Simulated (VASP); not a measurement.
A run of VASP 6.6.1 is set up as follows.

The input INCAR:

```
SYSTEM = TiGe4W
PREC = Accurate ; ENCUT = 500
EDIFF = 1E-6 ; ISMEAR = 0
SIGMA = 0.2 ; LREAL = .False.
LASPH = .True. ; NELM = 120
ALGO = Normal ; ISIF = 2
LWAVE = .False. ; LCHARG = .False.
GGA = PE ; NBANDS = 50
GGA_COMPAT = .False.
```

The input KPOINTS:

```
regular mesh
0
Gamma
  4 4 4
  0 0 0
```

File POSCAR:

```
TiGe4W
1.0
    5.2075225537      0.0000000028      0.0000000000
   -2.6037612793      4.5098468209      0.0000000000
    0.0000000000      0.0000000000      4.6299501017
Ti Ge W
1 4 1
Direct
    0.0000000000      0.0000000000      0.0000000000
    0.6666666667      0.3333333333      0.0000000000
    0.4995471842      0.9990943684      0.5000000000
    0.0009056316      0.5004528158      0.5000000000
    0.4995471842      0.5004528158      0.5000000000
    0.3333333333      0.6666666667      0.0000000000
```

Potentials or basis: VASP PAW PBE potentials, release 64 (Ti_sv, Ge_d, W_sv).

The run is started by

```sh
$ cat potpaw_PBE.64/Ti_sv/POTCAR potpaw_PBE.64/Ge_d/POTCAR potpaw_PBE.64/W_sv/POTCAR > POTCAR
$ mpirun -np 1 vasp_std > vasp.out
```

(1) Predict the band gap on the k mesh.

(2) Estimate the largest force.

Answers

(1) zero (bands 41 and 42 overlap by 0.59 eV).

(2) 0.031 eV/Å.

Caveat: spin-orbit coupling is left out, which moves the levels of the heavy elements.

The PBE single point behind this (6 atoms in its input) needed 1.9 min on one MPI rank of Intel Xeon (Emerald Rapids). The host was shared, so the time is rough.
